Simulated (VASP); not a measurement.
# CrSi32C31 (a cell with a defect) in VASP: single point with PBEsol

Aim: the single point of CrSi32C31 (a cell with a defect) with PBEsol.

Everything below comes from runs of VASP 6.6.1. Logs are shortened: lines on timing, memory, paths and dates and some standing lists are left out, and cuts for length are marked.

### 1 The cell of the first run

The cell holds a defect, 64 atoms: a = 8.714 Å, b = 8.714 Å, c = 8.714 Å, α = 90.00°, β = 90.00°, γ = 90.00°.

### 2 Single point, PBEsol, collinear spin, ferromagnetic start

INCAR reads:

```
PREC = Accurate
ENCUT = 520
EDIFF = 1E-6
ISMEAR = -1
SIGMA = 0.05
LREAL = Auto
LASPH = True
NELM = 200
ALGO = Normal
ISIF = 2
LWAVE = False
LCHARG = True
ISPIN = 2
MAGMOM = 0 0 0 0 0 0 0 0 0 0 0 0 0 0 0 0 0 0 0 0 0 0 0 0 0 0 0 0 0 0 0 0 0 0 0 0 0 0 0 0 0 0 0 0 0 0 0 0 0 0 0 0 0 0 0 0 0 0 0 0 0 0 0 1
LORBIT = 11
LMAXMIX = 4
GGA = PS
LELF = True
LVHAR = True
NBANDS = 174
NELECT = 263.0
ISYM = 0
GGA_COMPAT = False
```

KPOINTS reads:

```
Automatic mesh
0
Gamma
  1 1 1
  0.25 0.25 0.25
```

POSCAR reads:

```
CrSi32C31
1.0
    8.7137060000      0.0000000000      0.0000000000
    0.0000000000      8.7137060000      0.0000000000
    0.0000000000      0.0000000000      8.7137060000
Si C Cr
32 31 1
Direct
    0.9985480000      0.9988800000      0.9985310000
    0.9980580000      0.9991890000      0.4962260000
    0.9980830000      0.4965790000      0.9988570000
    0.9989990000      0.4985810000      0.4982200000
    0.4961850000      0.9976390000      0.9972850000
    0.4972930000      0.9997340000      0.4973940000
    0.4973070000      0.4977700000      0.9993630000
    0.5135300000      0.5146240000      0.5142570000
    0.2487080000      0.2490710000      0.0002610000
    0.2513510000      0.2522910000      0.4989230000
    0.2441150000      0.7490160000      0.0011110000
    0.2470650000      0.7489870000      0.4960610000
    0.7486870000      0.2438740000      0.0024930000
    0.7480400000      0.2477630000      0.4962540000
    0.7472100000      0.7473050000      0.0021850000
    0.7591580000      0.7658450000      0.4636740000
    0.2487000000      0.0006200000      0.2487080000
    0.2440960000      0.0014730000      0.7486680000
    0.2513600000      0.4992840000      0.2519300000
    0.2470870000      0.4964400000      0.7486310000
    0.7486880000      0.0028170000      0.2435230000
    0.7472250000      0.0025470000      0.7469640000
    0.7480410000      0.4966250000      0.2474260000
    0.7593230000      0.4638680000      0.7655580000
    0.9999940000      0.2494680000      0.2491150000
    0.0017680000      0.2451850000      0.7492040000
    0.0017360000      0.7495630000      0.2448380000
    0.0018550000      0.7472890000      0.7469390000
    0.4983750000      0.2519230000      0.2515500000
    0.4953650000      0.2464410000      0.7484610000
    0.4953590000      0.7488150000      0.2460890000
    0.4696430000      0.7585390000      0.7580690000
    0.1233760000      0.1241230000      0.1237610000
    0.1237170000      0.1245340000      0.6215650000
    0.1237250000      0.6219220000      0.1241920000
    0.1240830000      0.6231700000      0.6228120000
    0.6211290000      0.1237700000      0.1234300000
    0.6225450000      0.1240590000      0.6225570000
    0.6225440000      0.6229130000      0.1237080000
    0.3736520000      0.3745420000      0.1254990000
    0.3778410000      0.3781450000      0.6258030000
    0.3714130000      0.8739970000      0.1223540000
    0.3658630000      0.8796040000      0.6204670000
    0.8734440000      0.3723410000      0.1237090000
    0.8788180000      0.3668230000      0.6210040000
    0.8736730000      0.8739770000      0.1223460000
    0.8723930000      0.8735190000      0.6214280000
    0.3736440000      0.1258760000      0.3741660000
    0.3714110000      0.1227080000      0.8736450000
    0.3778380000      0.6261610000      0.3777880000
    0.3659310000      0.6208670000      0.8792040000
    0.8734470000      0.1240420000      0.3719740000
    0.8736810000      0.1227260000      0.8736350000
    0.8787840000      0.6214040000      0.3665200000
    0.8724060000      0.6217100000      0.8731650000
    0.1247130000      0.3749220000      0.3745570000
    0.1232560000      0.3725770000      0.8740720000
    0.1232350000      0.8744310000      0.3722090000
    0.1216710000      0.8737220000      0.8733780000
    0.6252750000      0.3783200000      0.3779630000
    0.6186020000      0.3627930000      0.8815060000
    0.6186030000      0.8818530000      0.3624480000
    0.6241280000      0.8715170000      0.8711500000
    0.7044640000      0.6981100000      0.6979090000
```

Potentials or basis: VASP PAW PBE potentials, release 64 (Si, C, Cr_pv).

The run is started by

```sh
cat potpaw_PBE.64/Si/POTCAR potpaw_PBE.64/C/POTCAR potpaw_PBE.64/Cr_pv/POTCAR > POTCAR
mpirun -np 1 vasp_std > vasp.out
```

OUTCAR:

```text
PREC = Accurate
   ENCUT = 520
   EDIFF = 1E-6
   ISMEAR = -1
   LREAL = Auto
   LASPH = True
   NELM = 200
   ISIF = 2
   ISPIN = 2
   LORBIT = 11
   GGA = PS
   NELECT = 263.0
   ISYM = 0

 ion  position               nearest neighbor table
   1  0.999  0.999  0.999-  59 1.88  46 1.88  53 1.88  33 1.89  21 3.05  13 3.05  18 3.05  11 3.05
                            27 3.05  26 3.05  17 3.08   9 3.08  25 3.09  22 3.10  15 3.10  28 3.10
   2  0.998  0.999  0.496-  52 1.88  58 1.88  34 1.89  47 1.89  16 2.92  25 3.06  17 3.07  18 3.07
                            14 3.07  26 3.07  12 3.08  27 3.09  22 3.09  21 3.09  28 3.10  10 3.12
   3  0.998  0.497  0.999-  44 1.88  57 1.88  35 1.89  55 1.89  24 2.92  25 3.06   9 3.07  11 3.07
                            23 3.07  27 3.07  20 3.08  26 3.09  15 3.09  13 3.09  28 3.10  19 3.12
   4  0.999  0.499  0.498-  56 1.88  36 1.88  45 1.89  54 1.89  28 3.07  25 3.07  12 3.07  20 3.07
                            10 3.07  19 3.07  23 3.09  14 3.09  27 3.11  26 3.11  24 3.14  16 3.14
   5  0.496  0.998  0.997-  42 1.88  49 1.88  37 1.90  63 1.91  32 2.96  30 3.07  31 3.07  13 3.07
                            21 3.07  17 3.07   9 3.07  11 3.09  18 3.09  15 3.09  22 3.09  29 3.13
   6  0.497  1.000  0.497-  48 1.88  38 1.89  62 1.89  43 1.89  17 3.06  30 3.07  29 3.07  10 3.07
                            14 3.07  16 3.07  22 3.08  12 3.09  31 3.09  32 3.10  18 3.11  21 3.11
   7  0.497  0.498  0.999-  40 1.88  39 1.89  61 1.89  51 1.89   9 3.06  31 3.07  29 3.07  19 3.07
                            23 3.07  24 3.07  15 3.08  20 3.09  30 3.09  32 3.11  11 3.11  13 3.11
   8  0.514  0.515  0.514-  50 1.94  41 1.94  60 1.94  64 2.81  32 3.03  16 3.09  24 3.09  20 3.10
                            12 3.10  23 3.10  14 3.10  31 3.11  30 3.11
   9  0.249  0.249  0.000-  33 1.88  57 1.89  40 1.89  49 1.89  17 3.06   7 3.06  25 3.07  26 3.07
                             3 3.07  30 3.07   5 3.07  20 3.07  18 3.08   1 3.08  29 3.09  19 3.09
  10  0.251  0.252  0.499-  48 1.88  56 1.88  34 1.90  41 1.91  30 3.04  20 3.04  19 3.04  29 3.05
                             6 3.07   4 3.07  26 3.08  18 3.08  25 3.09  17 3.09   2 3.12
  11  0.244  0.749  0.001-  35 1.86  51 1.87  42 1.88  59 1.89  32 2.89  27 3.00   1 3.05  31 3.06
                            28 3.06   3 3.07  17 3.08  19 3.08   5 3.09   7 3.11  18 3.11  20 3.11
  12  0.247  0.749  0.496-  50 1.87  58 1.88  43 1.88  36 1.89  32 3.00  19 3.04  28 3.06  27 3.06
                            31 3.07   4 3.07  17 3.07   2 3.08   6 3.09   8 3.10  18 3.11  20 3.11
  13  0.749  0.244  0.002-  37 1.86  61 1.86  44 1.88  53 1.89  24 2.82  21 2.97   1 3.05  22 3.06
                            23 3.07  25 3.07   5 3.07  29 3.08   3 3.09   7 3.11  26 3.12  30 3.13
  14  0.748  0.248  0.496-  60 1.87  52 1.88  45 1.89  38 1.89  24 3.01  29 3.05  22 3.06  23 3.07
                            21 3.07   2 3.07   6 3.07  25 3.08   4 3.09   8 3.10  30 3.11  26 3.12
  15  0.747  0.747  0.002-  39 1.86  46 1.88  63 1.90  55 1.91  64 2.71  31 3.06  23 3.06  21 3.06
                            27 3.06   7 3.08   5 3.09   3 3.09   1 3.10  28 3.14  22 3.15
  16  0.759  0.766  0.464-  62 1.82  54 1.84  47 1.93  64 2.18  21 2.82  27 2.85   2 2.92  31 2.98
                            23 3.01   6 3.07   8 3.09   4 3.14
  17  0.249  0.001  0.249-  33 1.88  58 1.89  48 1.89  42 1.89   9 3.06   6 3.06  25 3.07  27 3.07
[... 50 lines left out ...]
  52  0.873  0.124  0.372-  14 1.88   2 1.88  21 1.88  25 1.89
  53  0.874  0.123  0.874-  22 1.88   1 1.88  26 1.89  13 1.89
  54  0.879  0.621  0.367-  16 1.84  27 1.88  23 1.89   4 1.89
  55  0.872  0.622  0.873-   3 1.89  15 1.91  28 1.92  24 1.93  64 2.22
  56  0.125  0.375  0.375-   4 1.88  10 1.88  19 1.88  25 1.89
  57  0.123  0.373  0.874-  20 1.88  26 1.88   3 1.88   9 1.89
  58  0.123  0.874  0.372-  12 1.88  27 1.88   2 1.88  17 1.89
  59  0.122  0.874  0.873-  28 1.88   1 1.88  11 1.89  18 1.89
  60  0.625  0.378  0.378-  23 1.87  14 1.87  29 1.91   8 1.94
  61  0.619  0.363  0.882-  24 1.82  13 1.86  30 1.88   7 1.89
  62  0.619  0.882  0.362-  16 1.82  21 1.86  31 1.88   6 1.89
  63  0.624  0.872  0.871-  22 1.90  15 1.90   5 1.91  32 1.94  64 2.25
  64  0.704  0.698  0.698-  32 2.18  16 2.18  24 2.18  55 2.22  47 2.22  63 2.25  28 2.66  15 2.71
                            22 2.71   8 2.81

IMPORTANT INFORMATION: All symmetrisations will be switched off!
NOSYMM: (Re-)initialisation of all symmetry stuff for point group C_1.

----------------------------------------------------------------------------------------

                                     Primitive cell

  volume of cell :     661.6201

  direct lattice vectors                    reciprocal lattice vectors
     8.713706000  0.000000000  0.000000000     0.114761733  0.000000000  0.000000000
     0.000000000  8.713706000  0.000000000     0.000000000  0.114761733  0.000000000
     0.000000000  0.000000000  8.713706000     0.000000000  0.000000000  0.114761733

  length of vectors
     8.713706000  8.713706000  8.713706000     0.114761733  0.114761733  0.114761733

  position of ions in fractional coordinates (direct lattice)
     0.998548000  0.998880000  0.998531000
[... 202 lines left out ...]
  volume/ion in A,a.u.               =      10.34        69.76
  Fermi-wavevector in a.u.,A,eV,Ry     =   1.203715  2.274692 19.713902  1.448931
  Thomas-Fermi vector in A             =   2.339461
   LORBIT       =     11    0 simple, 1 ext, 2 COOP (PROOUT), +10 PAW based schemes
   GGA     = PS    functional components
   LHFCALC =     F    Hartree Fock is set to
   AEXX    =    0.0000 exact exchange contribution
   IVDW    =     0    specifies the selected vdW correction
   LEPSILON=     F    determine dielectric tensor
   LRPA    =     F    only Hartree local field effects (RPA)
 spin polarized calculation
  energy-cutoff  :      520.00
  volume of cell :      661.62
 maximum number of plane-waves:     17779
 NGX is ok and might be reduce to    70

 number of electron     262.9999996 magnetization      -1.0580097

 number of electron     262.9999996 magnetization       0.2954378

 Free energy of the ion-electron system (eV)
  ---------------------------------------------------
  ext. energy  EPLUGINS =         0.00000000
  ---------------------------------------------------
  free energy    TOTEN  =      -512.89246753 eV

  energy without entropy =     -512.82069485  energy(sigma->0) =     -512.85658119

 E-fermi :   9.1679     XC(G=0): -11.5589

 val. band max:        9.1178938940   @ k =  -0.2500   0.2500   0.2500
 cond. band min:       9.1735492879   @ k =  -0.2500  -0.2500   0.2500
 fundamental gap:      0.0556553938
 Fermi energy:         9.1679373923

 spin component 1

 k-point     1 :       0.2500    0.2500    0.2500
  band No.  band energies     occupation
      1     -33.5055      1.00000
      2     -33.3118      1.00000
      3     -32.9852      1.00000
      4      -6.9697      1.00000
      5      -6.2416      1.00000
      6      -6.2255      1.00000
[... 573 lines left out ...]
    142      11.9706      0.00000
    143      12.3783      0.00000
 Fermi energy:         9.1679373923

 spin component 2

 k-point     1 :       0.2500    0.2500    0.2500
  band No.  band energies     occupation
      1     -33.2275      1.00000
      2     -33.1351      1.00000
      3     -32.7434      1.00000
      4      -6.9684      1.00000
      5      -6.2412      1.00000
      6      -6.2240      1.00000
[... 573 lines left out ...]
    142      11.9857      0.00000
    143      12.3801      0.00000
 [bands above 143 left out]

------------------------ aborting loop because EDIFF is reached ----------------------------------------

  FORCE on cell =-STRESS in cart. coord.  units (eV):
  Direction    XX          YY          ZZ          XY          YZ          ZX
  --------------------------------------------------------------------------------------
  -------------------------------------------------------------------------------------
  Total       -1.2192871     -0.2992119     -0.2730443     -7.9895035     -9.7440717     -7.9752964
  in kB       -2.9526221     -0.7245708     -0.6612034    -19.3473580    -23.5962149    -19.3129540
  external PRESSURE =      -1.4461321 kB  Pullay stress =       0.0000000 kB

 VOLUME and BASIS-vectors are now :
 -----------------------------------------------------------------------------
  energy-cutoff  :      520.00
  volume of cell :      661.62
      direct lattice vectors                 reciprocal lattice vectors
     8.713706000  0.000000000  0.000000000     0.114761733  0.000000000  0.000000000
     0.000000000  8.713706000  0.000000000     0.000000000  0.114761733  0.000000000
     0.000000000  0.000000000  8.713706000     0.000000000  0.000000000  0.114761733

 POSITION                                       TOTAL-FORCE (eV/Angst)
 -----------------------------------------------------------------------------------
      8.70105      8.70395      8.70091         0.022340      0.038864      0.038644
      8.69678      8.70664      4.32397         0.166581      0.073829     -0.061323
      8.69700      4.32704      8.70375         0.164924     -0.063505      0.074354
      8.70498      4.34449      4.34134        -0.070633      0.074215      0.072764
      4.32361      8.69313      8.69005         0.049934      0.079847      0.081919
      4.33326      8.71139      4.33415         0.013642      0.043149      0.049055
[... 56 lines left out ...]
      5.43847      7.59414      7.59094        -0.092400     -0.016974     -0.014744
      6.13849      6.08313      6.08137        -0.030318      0.187056      0.176964
 -----------------------------------------------------------------------------------
    total drift:                                0.024823      0.082369      0.075685

  FREE ENERGIE OF THE ION-ELECTRON SYSTEM (eV)
  ---------------------------------------------------
  free  energy   TOTEN  =      -512.8924675311 eV

  energy  without entropy=     -512.8206948550  energy(sigma->0) =     -512.85658119

 total charge

# of ion       s       p       d       tot
------------------------------------------
    1        0.707   0.974   0.000   1.681
    2        0.703   0.953   0.000   1.656
    3        0.703   0.953   0.000   1.656
    4        0.705   0.964   0.000   1.669
    5        0.703   0.947   0.000   1.650
    6        0.706   0.965   0.000   1.671
[... 56 lines left out ...]
   63        0.828   1.667   0.000   2.495
   64        0.345   6.355   4.594  11.294
--------------------------------------------------
tot         48.945  90.006   4.594 143.545

 magnetization (x)

# of ion       s       p       d       tot
------------------------------------------
    1        0.000  -0.000   0.000   0.000
    2       -0.000  -0.001   0.000  -0.001
    3       -0.000  -0.001   0.000  -0.001
    4        0.001  -0.000   0.000   0.001
    5        0.001   0.001   0.000   0.002
    6       -0.000   0.000   0.000  -0.000
[... 56 lines left out ...]
   63        0.001   0.001   0.000   0.002
   64        0.003   0.002   0.113   0.118
--------------------------------------------------
tot         -0.003  -0.042   0.113   0.067
```

Run time: 2.4 h. Hardware: 1 thread of Intel Xeon 8259CL, shared host; peak memory 1.4 GiB.

Results:

- Free energy: -512.8925 eV
- Largest force: 0.338 eV/Å
- Net moment: 0.30 μB per cell
- Site moments: Si +0.00, -0.00, -0.01 (each value once); C -0.00, +0.00 (each value once); Cr +0.12 μB
- Valence electrons inside the program's atomic spheres: Si 1.68, 1.66, 1.67, 1.65, 1.58, 1.69, 1.70, 1.76, 1.75 (each value once); C 2.53, 2.54, 2.51, 2.55, 2.49, 2.50, 2.56 (each value once); Cr 11.29

Forces in eV/Å, atoms in the order of the input:
```
Si   0.022  0.039  0.039
Si   0.167  0.074 -0.061
Si   0.165 -0.064  0.074
Si  -0.071  0.074  0.073
Si   0.050  0.080  0.082
Si   0.014  0.043  0.049
Si   0.014  0.048  0.041
Si   0.133 -0.012 -0.006
Si   0.031  0.039  0.027
Si   0.013  0.016  0.020
Si   0.033 -0.077  0.026
Si   0.015  0.084  0.090
Si   0.008  0.010  0.049
Si   0.107  0.069  0.102
Si   0.043  0.003  0.012
Si   0.118 -0.290  0.125
Si   0.031  0.026  0.038
Si   0.034  0.026 -0.077
Si   0.012  0.018  0.018
Si   0.016  0.092  0.085
Si   0.008  0.049  0.009
Si   0.042  0.012  0.004
Si   0.109  0.105  0.069
Si   0.109  0.134 -0.291
Si   0.041  0.038  0.038
Si   0.001  0.042 -0.096
Si   0.003 -0.098  0.044
Si   0.060  0.001  0.003
Si   0.055  0.028  0.028
Si   0.057  0.010  0.039
Si   0.059  0.039  0.008
Si  -0.103  0.028  0.038
C   -0.030 -0.035 -0.034
C    0.002 -0.033  0.057
C    0.002  0.061 -0.034
C   -0.013 -0.030 -0.031
C   -0.018 -0.013 -0.015
C   -0.054 -0.039 -0.030
C   -0.053 -0.031 -0.037
C   -0.030 -0.045 -0.057
C   -0.027 -0.013 -0.042
C   -0.027 -0.026 -0.033
C   -0.080 -0.044  0.002
C   -0.050 -0.039 -0.076
C   -0.024 -0.188  0.076
C   -0.052 -0.014 -0.050
C   -0.114 -0.134  0.088
C   -0.026 -0.059 -0.044
C   -0.026 -0.036 -0.027
C   -0.028 -0.037 -0.013
C   -0.084  0.004 -0.045
C   -0.053 -0.075 -0.037
C   -0.049 -0.049 -0.015
C   -0.025  0.077 -0.188
C   -0.111  0.093 -0.130
C   -0.036 -0.049 -0.050
C   -0.042 -0.059 -0.011
C   -0.041 -0.010 -0.057
C   -0.058 -0.032 -0.033
C   -0.083 -0.034 -0.035
C   -0.023  0.010  0.026
C   -0.023  0.024  0.012
C   -0.092 -0.017 -0.015
Cr  -0.030  0.187  0.177
```

Caveat: the k points lie up to 0.36 Å⁻¹ apart; the cell carries a net charge on a neutralising background, which shifts energy and pressure; the cell is charged against a uniform background, so pressure and absolute levels hang on convention; the PAW data sets were made with another functional, which shifts forces and pressure a little.
